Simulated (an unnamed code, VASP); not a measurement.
## Ge: VASP beside the unnamed code

The input INCAR:

```
SYSTEM = Ge
PREC = Accurate
ENCUT = 600
EDIFF = 1E-6
ISMEAR = 0
SIGMA = 0.1
LREAL = .FALSE.
LASPH = .TRUE.
NELM = 80
ALGO = Fast
ISIF = 3
LWAVE = .FALSE.
LCHARG = .FALSE.
GGA = PE
IBRION = 2
NSW = 100
EDIFFG = -0.01
```

File KPOINTS:

```
Automatic mesh
0
G
  20 20 20
  0 0 0
```

POSCAR

```
Ge
1.0
   -2.0482660065      2.0482660065      2.8587952445
    2.0482660065     -2.0482660065      2.8587952445
    2.0482660065      2.0482660065     -2.8587952445
Ge
2
Direct
    0.0000000000      0.0000000000      0.0000000000
    0.7500000000      0.2500000000      0.5000000000
```

Input for the unnamed code:

```yaml
crystal:
  lattice:
    - [-2.0482660065, 2.0482660065, 2.8587952445]
    - [2.0482660065, -2.0482660065, 2.8587952445]
    - [2.0482660065, 2.0482660065, -2.8587952445]
  atoms:
    - { symbol: Ge, position: [0.0, 0.0, 0.0] }
    - { symbol: Ge, position: [0.75, 0.25, 0.5] }
basis:
  ecutwfc: 420
kpoints:
  mp_grid: { grid: [20, 20, 20] }
hamiltonian:
  xc: pbe
scf:
  occupations: { method: gaussian, width: 0.1 }
output:
  forces: true
  stress: true
  eigenvalues: true
  write_density: true
  write_potential: true
  elf: true
  volumetric_format: npy
relax:
  adjacent_minimum: "off"
  f_tol: 0.01
  max_steps: 80
  cell: { stress_tol: 0.05 }
```

Alike in both runs: task relaxation of cell and atoms; functional PBE; k mesh 20 × 20 × 20; occupations gaussian, width 0.1 eV; no spin polarisation.

```csv
,VASP,unnamed code
version,VASP 6.6.1,unnamed code
potentials or method,"VASP PAW PBE potentials, release 64 (Ge_d)","scalar-relativistic, plane waves, PAW"
plane-wave cutoff (eV),600,420
valence electrons in the cell,28,28
```

```tsv
	VASP	unnamed code	unnamed code less VASP
gap on the k mesh at the Fermi level, each at its own relaxed structure (eV)	none	none	-
relaxed volume (Å³/atom)	23.88	23.90	+0.024
relaxed length of the cell vector where the two differ most in proportion (Å)	4.072	4.074	+0.0015
```

A gap of «none» marks a metal or a gap that the smearing closes.

Time and hardware:

|  | VASP | unnamed code |
| --- | --- | --- |
| wall time | not given | 122 s |
| run on | 1 core | 1 thread |
| processor | virtual AMD Turin | Intel Xeon Platinum 8259CL (Skylake/Cascade Lake) |
| launch command | `mpirun -np 1 vasp_std > vasp.out` | `dft run input.yaml --threads 1 --pin off --max-ram 2560MiB --backend cpu --events-out ev --progress --plain --runs-dir out` |

Each run was timed once on a shared host, so it is rough. The unnamed code's time covers its whole relaxation, of 4 steps. The unnamed code was a development build.
